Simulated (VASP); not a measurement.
# NdZrS2 (P-6m2) in VASP: further runs

NdZrS2 is run at these levels: PBE; tasks: relaxation of shape and atoms at fixed volume, relaxation of cell and atoms.

Everything below comes from runs of VASP 6.6.1. Logs are shortened: lines on timing, memory, paths and dates and some standing lists are left out, and cuts for length are marked.

## (1) The cell of the first run

Symmetry: P-6m2, No. 187, hexagonal system. Conventional cell: a = 3.547 Å, b = 3.547 Å, c = 7.183 Å, α = 90.00°, β = 90.00°, γ = 120.00°. Nd (site symmetry -6m2) has 6 S at 2.85 Å and 6 Nd at 3.55 Å and 2 Zr at 3.59 Å within 3.8 Å. Within 3.4 Å of Zr (site symmetry -6m2) lie 6 S at 2.60 Å. S (site symmetry 3m) has 3 Zr at 2.60 Å and 3 Nd at 2.85 Å and 1 S at 3.21 Å within 3.4 Å.

## (2) Relaxation of shape and atoms at fixed volume, PBE (19.56 Å³/atom)

Input file INCAR:

```
PREC     = Accurate       # precision mode
ENCUT    = 600            # plane-wave cutoff, eV
EDIFF    = 1E-6           # SCF threshold, eV
ISMEAR   = 0              # smearing method
SIGMA    = 0.1            # smearing width, eV
LREAL    = F              # projectors in reciprocal space
LASPH    = T              # aspherical terms in the spheres
NELM     = 80             # most SCF steps
ALGO     = Normal         # electronic algorithm
ISIF     = 4              # what is computed and relaxed
LWAVE    = F              # write WAVECAR
LCHARG   = F              # write CHGCAR
GGA      = PE             # functional
IBRION   = 2              # ionic algorithm
NSW      = 50             # ionic steps
EDIFFG   = -0.01          # ionic threshold
```

Input file KPOINTS:

```
regular mesh
0
Gamma
  12 12 6
```

Input file POSCAR:

```
NdZrS2
1.0
    3.5465386729      0.0000000000      0.0000000000
   -1.7732693364      3.0713925862      0.0000000000
    0.0000000000      0.0000000000      7.1828355627
Nd Zr S
1 1 2
Direct
    0.6666666667      0.3333333333      0.5000000000
    0.6666666667      0.3333333333      0.0000000000
    0.3333333333      0.6666666667      0.2237334811
    0.3333333333      0.6666666667      0.7762665189
```

Potentials or basis: VASP PAW PBE potentials, release 64 (Nd, Zr_sv, S).

Command:

```
$ cat potpaw_PBE.64/Nd/POTCAR potpaw_PBE.64/Zr_sv/POTCAR potpaw_PBE.64/S/POTCAR > POTCAR
$ mpirun -np 1 vasp_std > vasp.out
```

OUTCAR:

```text
PREC = Accurate
   ENCUT = 600
   EDIFF = 1E-6
   ISMEAR = 0
   LREAL = F
   LASPH = T
   NELM = 80
   ISIF = 4
   GGA = PE
   IBRION = 2
   NSW = 50
   EDIFFG = -0.01

 ion  position               nearest neighbor table
   1  0.667  0.333  0.500-   3 2.85   4 2.85   3 2.85   4 2.85   3 2.85   4 2.85   2 3.59   2 3.59

   2  0.667  0.333  0.000-   3 2.60   4 2.60   3 2.60   4 2.60   3 2.60   4 2.60   1 3.59   1 3.59

   3  0.333  0.667  0.224-   2 2.60   2 2.60   2 2.60   1 2.85   1 2.85   1 2.85
   4  0.333  0.667  0.776-   2 2.60   2 2.60   2 2.60   1 2.85   1 2.85   1 2.85

  LATTYP: Found a hexagonal cell.
 ALAT       =     3.5465386729
 C/A-ratio  =     2.0253086813

  Lattice vectors:

 A1 = (   3.5465386729,   0.0000000000,   0.0000000000)
 A2 = (  -1.7732693364,   3.0713925862,   0.0000000000)
 A3 = (   0.0000000000,   0.0000000000,   7.1828355627)

Analysis of symmetry for initial positions (statically):
=====================================================================
 Subroutine PRICEL returns:
 Original cell was already a primitive cell.

 Routine SETGRP: Setting up the symmetry group for a
 hexagonal supercell.

 Subroutine GETGRP returns: Found 12 space group operations
 (whereof 12 operations were pure point group operations)
 out of a pool of 24 trial point group operations.

The static configuration has the point symmetry D_3h.

Analysis of symmetry for dynamics (positions and initial velocities):
=====================================================================
 Subroutine PRICEL returns:
 Original cell was already a primitive cell.

 Routine SETGRP: Setting up the symmetry group for a
 hexagonal supercell.

 Subroutine GETGRP returns: Found 12 space group operations
 (whereof 12 operations were pure point group operations)
 out of a pool of 24 trial point group operations.

The dynamic configuration has the point symmetry D_3h.

 Subroutine INISYM returns: Found 12 space group operations
 (whereof 12 operations are pure point group operations),
 and found     1 'primitive' translations

----------------------------------------------------------------------------------------

                                     Primitive cell

  volume of cell :      78.2413

  direct lattice vectors                    reciprocal lattice vectors
     3.546538673  0.000000000  0.000000000     0.281965063  0.162792605  0.000000000
    -1.773269336  3.071392586  0.000000000     0.000000000  0.325585210  0.000000000
     0.000000000  0.000000000  7.182835563     0.000000000  0.000000000  0.139220784

  length of vectors
     3.546538673  3.546538673  7.182835563     0.325585210  0.325585210  0.139220784

  position of ions in fractional coordinates (direct lattice)
     0.666666667  0.333333333  0.500000000
     0.666666667  0.333333333  0.000000000
     0.333333333  0.666666667  0.223733481
     0.333333333  0.666666667  0.776266519

  ion indices of the primitive-cell ions
   primitive index   ion index
                 1           1
                 2           2
                 3           3
                 4           4

----------------------------------------------------------------------------------------

 KPOINTS: regular mesh

Automatic generation of k-mesh.
 Grid dimensions read from file:
 generate k-points for:   12   12    6

 Generating k-lattice:

  Cartesian coordinates                     Fractional coordinates (reciprocal lattice)
     0.023497089  0.013566050  0.000000000     0.083333333  0.000000000  0.000000000
     0.000000000  0.027132101  0.000000000     0.000000000  0.083333333  0.000000000
     0.000000000  0.000000000  0.023203464     0.000000000  0.000000000  0.166666667

  Length of vectors
     0.027132101  0.027132101  0.023203464

  Shift w.r.t. Gamma in fractional coordinates (k-lattice)
     0.000000000  0.000000000  0.000000000

 Subroutine IBZKPT returns following result:
 ===========================================

 Found     76 irreducible k-points:

 Following reciprocal coordinates:
            Coordinates               Weight
  0.000000  0.000000  0.000000      1.000000
  0.083333 -0.000000  0.000000      6.000000
  0.166667 -0.000000  0.000000      6.000000
  0.250000 -0.000000  0.000000      6.000000
  0.333333 -0.000000  0.000000      6.000000
  0.416667  0.000000  0.000000      6.000000
[... 16 lines left out ...]
  0.250000 -0.000000  0.166667     12.000000
  0.333333 -0.000000  0.166667     12.000000
 [... further k-points ...]
   k-points           NKPTS =     76   k-points in BZ     NKDIM =     76   number of bands    NBANDS=     23
   number of dos      NEDOS =    301   number of ions     NIONS =      4
   total plane-waves  NPLWV =  47040
   dimension x,y,z NGX =    28 NGY =   28 NGZ =   60
   dimension x,y,z NGXF=    56 NGYF=   56 NGZF=  120
   ions per type =               1   1   2
   NGX,Y,Z   is equivalent  to a cutoff of  13.13, 13.13, 13.89 a.u.
   NGXF,Y,Z  is equivalent  to a cutoff of  26.25, 26.25, 27.77 a.u.
 SYSTEM =  unknown system
   PREC   = accura    normal or accurate (medium, high low for compatibility)
   ISTART =      0    job   : 0-new  1-cont  2-samecut
   ICHARG =      2    charge: 1-file 2-atom 10-const
   ISPIN  =      1    spin polarized calculation?
   LNONCOLLINEAR =      F non collinear calculations
   LSORBIT =      F    spin-orbit coupling
   LASPH  =      T    aspherical Exc in radial PAW
   ENCUT  =  600.0 eV  44.10 Ry    6.64 a.u.   7.08  7.08 14.35*2*pi/ulx,y,z
   NELM   =     80;   NELMIN=  2; NELMDL= -5     # of ELM steps
   EDIFF  = 0.1E-05   stopping-criterion for ELM
   LREAL  =      F    real-space projection
   EDIFFG = -.1E-01   stopping-criterion for IOM
   NSW    =     50    number of steps for IOM
   IBRION =      2    ionic relax: 0-MD 1-quasi-New 2-CG
   NFREE  =      1    steps in history (QN), initial steepest desc. (CG)
   ISIF   =      4    stress and relaxation
   ISYM   =      2    0-nonsym 1-usesym 2-fastsym
   POTIM  = 0.5000    time-step for ionic-motion
   TEBEG  =    0.0;   TEEND  =   0.0 temperature during run
   PSTRESS=    0.0 pullay stress
   NELECT =      38.0000    total number of electrons
   NUPDOWN=      -1.0000    fix difference up-down
   EMIN   =  10.00;   EMAX   =-10.00  energy-range for DOS
   EFERMI =   0.00;   METHOD = LEGACY
   ISMEAR =     0;   SIGMA  =   0.10  broadening in eV -4-tet -1-fermi 0-gaus
   EFERMI_NEDOS =   21; number of points for ismear=-14 and -15
   IALGO  =     38    algorithm
   IMIX   =      4    mixing-type and parameters
     AMIX     =   0.40;   BMIX     =  1.00
     AMIX_MAG =   1.60;   BMIX_MAG =  1.00
  volume/ion in A,a.u.               =      19.56       132.00
  Fermi-wavevector in a.u.,A,eV,Ry     =   1.286838  2.431772 22.530613  1.655953
  Thomas-Fermi vector in A             =   2.418889
   LORBIT       =      0    0 simple, 1 ext, 2 COOP (PROOUT), +10 PAW based schemes
   GGA     = PE    functional components
   LHFCALC =     F    Hartree Fock is set to
   AEXX    =    0.0000 exact exchange contribution
   IVDW    =     0    specifies the selected vdW correction
   LEPSILON=     F    determine dielectric tensor
   LRPA    =     F    only Hartree local field effects (RPA)
 conjugate gradient relaxation of ions
 non-spin polarized calculation
 Gauss-broadening in eV      SIGMA  =   0.10
  energy-cutoff  :      600.00
  volume of cell :       78.24
 maximum number of plane-waves:      2637
   NGX = 15   NGY = 15   NGZ = 29

--------------------------------------- Ionic step        1  -------------------------------------------

 number of electron      37.9999997 magnetization

 Free energy of the ion-electron system (eV)
  ---------------------------------------------------
  ext. energy  EPLUGINS =         0.00000000
  ---------------------------------------------------
  free energy    TOTEN  =       -28.31550235 eV

  energy without entropy =      -28.17355016  energy(sigma->0) =      -28.24452626

------------------------ aborting loop because EDIFF is reached ----------------------------------------

  FORCE on cell =-STRESS in cart. coord.  units (eV):
  Direction    XX          YY          ZZ          XY          YZ          ZX
  --------------------------------------------------------------------------------------
  -------------------------------------------------------------------------------------
  Total        1.0423069      1.0423069      2.4641122      0.0000000      0.0000000      0.0000000
  in kB       21.3437271     21.3437271     50.4585891      0.0000000      0.0000000      0.0000000
  external PRESSURE =      31.0486811 kB  Pullay stress =       0.0000000 kB
[... 61 lines left out ...]
  energy  without entropy=      -28.1928999168  energy(sigma->0) =      -28.26216710

--------------------------------------- Ionic step        3  -------------------------------------------

 number of electron      38.0000001 magnetization

 Free energy of the ion-electron system (eV)
  ---------------------------------------------------
  ext. energy  EPLUGINS =         0.00000000
  ---------------------------------------------------
  free energy    TOTEN  =       -28.33245431 eV

  energy without entropy =      -28.19488342  energy(sigma->0) =      -28.26366887

 E-fermi :   8.4727     XC(G=0): -11.1601

 val. band max:        8.4713262358   @ k =   0.4167   0.0000   0.0000
 cond. band min:       8.4739163853   @ k =   0.2500  -0.0000   0.3333
 fundamental gap:      0.0025901494
 Fermi energy:         8.4726794097

 k-point     1 :       0.0000    0.0000    0.0000
  band No.  band energies     occupation
      1     -40.7319      2.00000
      2     -28.5487      2.00000
      3     -18.9036      2.00000
      4     -18.6443      2.00000
      5     -18.6443      2.00000
      6     -10.3965      2.00000
[... 613 lines left out ...]
     22       8.6785      0.00360
     23       8.7768      0.00002

 [... further k-points ...]
[... 5 lines left out ...]
  --------------------------------------------------------------------------------------
  -------------------------------------------------------------------------------------
  Total        1.3220500      1.3220500      1.2964384      0.0000000      0.0000000     -0.0000000
  in kB       27.0721345     27.0721345     26.5476764      0.0000000      0.0000000     -0.0000000
  external PRESSURE =      26.8973152 kB  Pullay stress =       0.0000000 kB
[... 19 lines left out ...]
  FREE ENERGIE OF THE ION-ELECTRON SYSTEM (eV)
  ---------------------------------------------------
  free  energy   TOTEN  =       -28.3324543095 eV

  energy  without entropy=      -28.1948834247  energy(sigma->0) =      -28.26366887

 reached required accuracy - stopping structural energy minimisation
```

Run time: 15 min. Hardware: 1 thread of Oxide Virtual Turin-like, shared host; peak memory 0.33 GiB.

What came out:

| Item | Value |
| --- | --- |
| Free energy | -28.3325 eV |
| Energy gained by relaxing | 4.2 meV/atom |
| Ionic steps | 3 |
| Pressure after relaxing | 2.7 GPa |
| Largest force after relaxing | 0.009 eV/Å |
| Band gap on the k mesh | zero (bands 19 and 20 overlap by 0.13 eV) |

Forces on the atoms (eV/Å):
```
Nd   0.000  0.000  0.000
Zr   0.000  0.000  0.000
S    0.000  0.000  0.009
S    0.000  0.000 -0.009
```

The path:
| step | energy change (eV) | largest force (eV/Å) | pressure (GPa) | volume (Å³) |
| --- | --- | --- | --- | --- |
| 1 | 0.0000 | 0.3127 | 3.10 | 78.24 |
| 2 | -0.0159 | 0.0769 | 2.49 | 78.24 |
| 3 | -0.0170 | 0.0094 | 2.69 | 78.24 |

Final structure:
```
CELL_PARAMETERS angstrom
3.52007 0.00000 0.00000
-1.76003 3.04847 0.00000
0.00000 0.00000 7.29128
ATOMIC_POSITIONS crystal
Nd 0.66667 0.33333 0.50000
Zr 0.66667 0.33333 0.00000
S 0.33333 0.66667 0.22649
S 0.33333 0.66667 0.77351
```

Caveat: spin-orbit coupling is left out, which moves the levels of the heavy elements; the run has no spin polarisation; semilocal functionals describe open f shells poorly, which spoils levels, moments and volumes. With open d or f shells a metallic result of PBE can be an artefact of self-interaction; +U or a hybrid may open a gap.

## (3) Relaxation of cell and atoms, PBE

This run uses another cell than the first one, of 20.77 Å³/atom.

Input file INCAR:

```
PREC = Accurate
ENCUT = 600
EDIFF = 1E-6
ISMEAR = 0
SIGMA = 0.1
LREAL = False
LASPH = True
NELM = 80
ALGO = Normal
ISIF = 3
LWAVE = False
LCHARG = False
GGA = PE
IBRION = 2
NSW = 100
EDIFFG = -0.01
```

Input file KPOINTS:

```
Automatic mesh
0
Gamma
  12 12 6
```

Input file POSCAR:

```
NdZrS2
1.0
    3.6323596311      0.0000000000      0.0000000000
   -1.8161798155      3.1457157162      0.0000000000
    0.0000000000      0.0000000000      7.2718395574
Nd Zr S
1 1 2
Direct
    0.6666666667      0.3333333333      0.5000000000
    0.6666666667      0.3333333333      0.0000000000
    0.3333333333      0.6666666667      0.2241752868
    0.3333333333      0.6666666667      0.7758247132
```

Potentials or basis: VASP PAW PBE potentials, release 64 (Nd, Zr_sv, S).

Command:

```
$ cat potpaw_PBE.64/Nd/POTCAR potpaw_PBE.64/Zr_sv/POTCAR potpaw_PBE.64/S/POTCAR > POTCAR
$ mpirun -np 1 vasp_std > vasp.out
```

Run time: 35 min. Hardware: 1 thread of Oxide Virtual Turin-like, shared host; peak memory 0.36 GiB.

The run converged. Its results:

```yaml
Free_energy: -28.3468 eV
Relaxed_volume: 20.03 Å³/atom
Relaxed_cell: a = 3.555 Å, b = 3.555 Å, c = 7.318 Å, α = 90.00°, β = 90.00°, γ = 120.00°
Space_group_after_relaxing_to_0.1_Å: P-6m2 (No. 187)
Energy_gained_by_relaxing: 9.1 meV/atom
Ionic_steps: 6
Pressure_after_relaxing: 0.0 GPa
Largest_force_after_relaxing: 0.007 eV/Å
Band_gap_on_the_k_mesh: zero (bands 19 and 20 overlap by 0.13 eV)
```

Forces in eV/Å, atoms in the order of the input:
```
Nd   0.000  0.000  0.000
Zr   0.000  0.000  0.000
S    0.000  0.000 -0.007
S    0.000  0.000  0.007
```

The path:
```tsv
step	energy change (eV)	largest force (eV/Å)	pressure (GPa)	volume (Å³)
1	0.0000	0.0929	-2.66	83.09
2	-0.0228	0.1797	2.00	79.00
3	-0.0284	0.1498	0.44	80.21
4	-0.0360	0.0273	0.07	80.14
5	-0.0364	0.0055	-0.17	80.12
6	-0.0364	0.0074	0.03	80.11
```

Final structure:
```xyz
4
Lattice="3.5554 0.0000 0.0000 -1.7777 3.0791 0.0000 0.0000 0.0000 7.3181" Properties=species:S:1:pos:R:3 pbc="T T T"
Nd    1.7777    1.0264    3.6591
Zr    1.7777    1.0264    0.0000
S     0.0000    2.0527    1.6537
S     0.0000    2.0527    5.6645
```

Levels at points of the mesh, in eV from the Fermi level:
```tsv
k point	band 17	band 18	band 19	band 20	band 21	band 22
(0.00, 0.00, 0.00)	-1.80	-0.27	0.10	0.10	0.11	0.11
(0.50, 0.00, 0.00)	-1.49	-0.03	0.00	0.03	0.15	0.23
(0.00, 0.00, 0.50)	-0.46	-0.27	0.03	0.03	0.21	0.21
(0.50, 0.00, 0.50)	-0.80	-0.18	0.00	0.03	0.06	0.25
```

Caveat: spin-orbit coupling is left out, which moves the levels of the heavy elements; the run has no spin polarisation; semilocal functionals describe open f shells poorly, which spoils levels, moments and volumes. With open d or f shells a metallic result of PBE can be an artefact of self-interaction; +U or a hybrid may open a gap.
